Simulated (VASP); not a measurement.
Input of a VASP 6.6.1 run:

Contents of INCAR:

```
ALGO     = Normal         # electronic algorithm
EDIFF    = 1E-6           # SCF threshold, eV
ENCUT    = 520            # plane-wave cutoff, eV
GGA      = PS             # functional
ISIF     = 2              # what is computed and relaxed
ISMEAR   = 0              # smearing method
LASPH    = T              # aspherical terms in the spheres
LCHARG   = F              # write CHGCAR
LREAL    = F              # projectors in reciprocal space
LWAVE    = F              # write WAVECAR
NBANDS   = 24             # bands
NELM     = 80             # most SCF steps
PREC     = Accurate       # precision mode
SIGMA    = 0.1            # smearing width, eV
```

KPOINTS

```
k-points
0
Gamma
  4 4 2
```

The input POSCAR:

```
ZnCu2
1.0
    2.5375797794     -0.0115981594     -0.0350591418
   -1.2788341904      2.2156407759      0.0115947868
   -0.0853928702     -0.0166914713      6.3101088236
Zn Cu
1 2
Direct
   -0.0010596068      0.0026753492      0.0094304986
    0.3154329817      0.6279793371      0.6692065146
    0.6658850160      0.3488944076      0.3426438155
```

Potentials or basis: VASP PAW PBE potentials, release 64 (Zn, Cu).

Run with:

```sh
$ cat potpaw_PBE.64/Zn/POTCAR potpaw_PBE.64/Cu/POTCAR > POTCAR
$ mpirun -np 1 vasp_std > vasp.out
```

(1) Predict the pressure.

(2) Estimate the band gap on the k mesh.

## Answers

(1) 4.3 GPa.

(2) zero (band 17 reaches 7.65 eV, above the bottom of band 18 at 4.48 eV).

Caveat: the k points lie up to 0.72 Å⁻¹ apart; the PAW data sets were made with another functional, which shifts forces and pressure a little.

Run time: the PBEsol single point behind this (3 atoms in its input) took 18 s (wall time) on one MPI rank of Intel Xeon Platinum 8559C (Emerald Rapids). The host was shared with other jobs.
